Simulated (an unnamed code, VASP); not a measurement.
**MnS: VASP beside the unnamed code**

Contents of INCAR:

```
SYSTEM = MnS
PREC     = Accurate       ! precision mode
ENCUT    = 600            ! plane-wave cutoff, eV
EDIFF    = 1E-6           ! SCF threshold, eV
ISMEAR   = 0              ! smearing method
SIGMA    = 0.05           ! smearing width, eV
LREAL    = .False.        ! projectors in reciprocal space
LASPH    = .True.         ! aspherical terms in the spheres
NELM     = 80             ! most SCF steps
ALGO     = Normal         ! electronic algorithm
ISIF     = 3              ! what is computed and relaxed
LWAVE    = .False.        ! write WAVECAR
LCHARG   = .False.        ! write CHGCAR
GGA      = PE             ! functional
IBRION   = 2              ! ionic algorithm
NSW      = 80             ! ionic steps
EDIFFG   = -0.01          ! ionic threshold
```

Contents of KPOINTS:

```
regular mesh
0
Gamma
  10 10 6
  0 0 0
```

The input POSCAR:

```
MnS
1.0
    3.9760000000      0.0000000000      0.0000000000
   -1.9880000000      3.4433170054      0.0000000000
    0.0000000000      0.0000000000      6.4320000000
Mn S
2 2
Direct
    0.3333333333      0.6666666667      0.0000000000
    0.6666666667      0.3333333333      0.5000000000
    0.3333333333      0.6666666667      0.3850000000
    0.6666666667      0.3333333333      0.8850000000
```

Input for the unnamed code:

```yaml
crystal:
  lattice:
    - [3.976, 0.0, 0.0]
    - [-1.988, 3.4433170054, 0.0]
    - [0.0, 0.0, 6.432]
  atoms:
    - { symbol: Mn, position: [0.3333333333, 0.6666666667, 0.0] }
    - { symbol: Mn, position: [0.6666666667, 0.3333333333, 0.5] }
    - { symbol: S, position: [0.3333333333, 0.6666666667, 0.385] }
    - { symbol: S, position: [0.6666666667, 0.3333333333, 0.885] }
basis:
  ecutwfc: 420
  ecutrho_ratio: 4
kpoints:
  mp_grid: { grid: [10, 10, 6] }
hamiltonian:
  xc: pbe
scf:
  occupations: { method: gaussian, width: 0.05 }
output:
  forces: true
  stress: true
  eigenvalues: true
relax:
  f_tol: 0.01
  max_steps: 60
  cell: { stress_tol: 0.04 }
```

Alike in both runs: task relaxation of cell and atoms; functional PBE; k mesh 10 × 10 × 6; occupations gaussian, width 0.05 eV; no spin polarisation.

```csv
,VASP,unnamed code
version,VASP 6.6.1,unnamed code
potentials or method,"VASP PAW PBE potentials, release 64 (Mn_pv, S), cutoff 600 eV","scalar-relativistic, plane waves, PAW"
valence electrons in the cell,38,42
```

|  | VASP | unnamed code | unnamed code less VASP |
| --- | --- | --- | --- |
| gap on the k mesh at the Fermi level, each at its own relaxed structure (eV) | none | none | - |
| relaxed volume (Å³/atom) | 15.53 | 15.52 | -0.004 |
| relaxed length of the cell vector where the two differ most in proportion (Å) | 3.461 | 3.461 | -0.0007 |

A gap of «none» marks a metal or a gap that the smearing closes. VASP's potentials hold 38 valence electrons a cell and the unnamed code's 42, so a difference there can come from the potentials and not from the codes.

Noted on VASP's run: the volume moved by over 15 %.

Time and hardware:

- unnamed code: 178 s of wall time on 1 thread of an Arm Neoverse N1, started by `dft run input.yaml --threads 1 --pin off --max-ram 2560MiB --backend cpu --events-out ev --progress --plain --runs-dir out`.

Each time is that of a single run on a host shared with other jobs, which can slow it. The unnamed code's time covers its whole relaxation, of 8 steps. The unnamed code was a development build.
